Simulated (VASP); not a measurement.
Wanted: the native input for a VASP 6.6.1 run.

```
Task                   : single point
Functional             : LDA
Potentials or basis    : VASP PAW LDA potentials, release 64 (Rh_pv)
Cutoff                 : 520 eV
k mesh                 : 18 × 18 × 6
Occupations            : gaussian, width 0.15 eV
Spin                   : no spin polarisation
Dipole correction      : no
Further INCAR settings : ALGO = Fast; EDIFF = 1e-06; NBANDS = 38
```

The structure of Rh lies in POSCAR:

```
Rh
1.0
    2.3161987917      0.0000000000      0.0000000000
   -1.1580993959      2.5121626075      0.0000000000
    0.0000000000      0.0000000000      8.9849559882
Rh
4
Direct
    0.0000000000      0.0000000000      0.0000000000
    0.3333333333      0.6666666667      0.2500000000
    0.0000000000      0.0000000000      0.5000000000
    0.6666666667      0.3333333333      0.7500000000
```

This cell differs from its parent crystal: strain +e along x and -e along y -0.1100, strain +e along z and -e/2 along x and y +0.0367.

The input as run:

INCAR

```
SYSTEM = Rh
ALGO     = Fast           ! electronic algorithm
EDIFF    = 1E-6           ! SCF threshold, eV
ENCUT    = 520            ! plane-wave cutoff, eV
ISIF     = 2              ! what is computed and relaxed
ISMEAR   = 0              ! smearing method
LASPH    = .TRUE.         ! aspherical terms in the spheres
LCHARG   = .TRUE.         ! write CHGCAR
LELF     = .TRUE.         ! ELF
LREAL    = .FALSE.        ! projectors in reciprocal space
LVHAR    = .TRUE.       
LWAVE    = .FALSE.        ! write WAVECAR
NBANDS   = 38             ! bands
NELM     = 80             ! most SCF steps
PREC     = Accurate       ! precision mode
SIGMA    = 0.15           ! smearing width, eV
```

KPOINTS

```
k-points
0
G
  18 18 6
  0 0 0
```

Potentials or basis: VASP PAW LDA potentials, release 64 (Rh_pv).

The run is started by

```bash
$ cat potpaw_LDA.64/Rh_pv/POTCAR > POTCAR
$ mpirun -np 1 vasp_std > vasp.out
```

Results of the run:

```json
{
  "Pressure": "23.4 GPa",
  "Largest force": "0.453 eV/Å",
  "Band gap on the k mesh": "zero (bands 30 and 31 overlap by 2.36 eV)"
}
```

Caveat: the cell differs from its parent crystal (strain +e along x and -e along y -0.1100, strain +e along z and -e/2 along x and y +0.0367); the stress differs along the axes, from -16 to 91 GPa.

Run time: 18 min on 1 thread of Intel(R) Xeon(R) Platinum 8259CL CPU @ 2.50GHz (Skylake/Cascade Lake), with other jobs on the host, peak memory 0.54 GiB.
